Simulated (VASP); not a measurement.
Here is a VASP 6.6.1 calculation.

POSCAR

```
CaO
1.0
    0.0000000000      2.3975501144      2.3975501144
    2.3975501144      0.0000000000      2.3975501144
    2.3975501144      2.3975501144      0.0000000000
Ca O
1 1
Direct
    0.0000000000      0.0000000000      0.0000000000
    0.5000000000      0.5000000000      0.5000000000
```

INCAR.step1

```
SYSTEM = CaO
ALGO = Normal ; EDIFF = 1E-5
ENCUT = 1480 ; GGA = PE
GGA_COMPAT = .False. ; ISMEAR = -1
LASPH = .True. ; LCHARG = .False.
LREAL = .False. ; LWAVE = .True.
NBANDS = 15 ; NELM = 120
PREC = Accurate ; SIGMA = 0.02
```

File INCAR.step2:

```
SYSTEM = CaO
ALGO = Normal ; EDIFF = 1E-6
ENCUT = 1480 ; GGA_COMPAT = .False.
ISIF = 2 ; ISMEAR = -1
ISTART = 1 ; LASPH = .True.
LCHARG = .True. ; LELF = .True.
LMIXTAU = .True. ; LREAL = .False.
LVHAR = .True. ; LWAVE = .False.
METAGGA = R2SCAN ; NBANDS = 15
NELM = 120 ; PREC = Accurate
SIGMA = 0.02
```

File KPOINTS:

```
k-points
0
Gamma
  8 8 8
  0 0 0
```

Potentials or basis: VASP PAW PBE potentials, release 64 (Ca_sv, O_h).

Run with:

```bash
$ cat potpaw_PBE.64/Ca_sv/POTCAR potpaw_PBE.64/O_h/POTCAR > POTCAR
$ cp INCAR.step1 INCAR
$ mpirun -np 1 vasp_std > vasp.out
$ cp INCAR.step2 INCAR
$ mpirun -np 1 vasp_std > vasp.out
```

(1) Predict the band gap on the k mesh.

(2) Predict the pressure.

Answers

(1) 4.19 eV (least direct gap 4.56 eV).

(2) 1.0 GPa.

Caveat: the PAW data sets were made with another functional, which shifts forces and pressure a little.

The r2SCAN single point behind this (2 atoms in its input) took 2.4 min of wall time on one MPI rank of Intel Xeon 6975P-C (Granite Rapids). The host was shared with other jobs, which can slow a run.
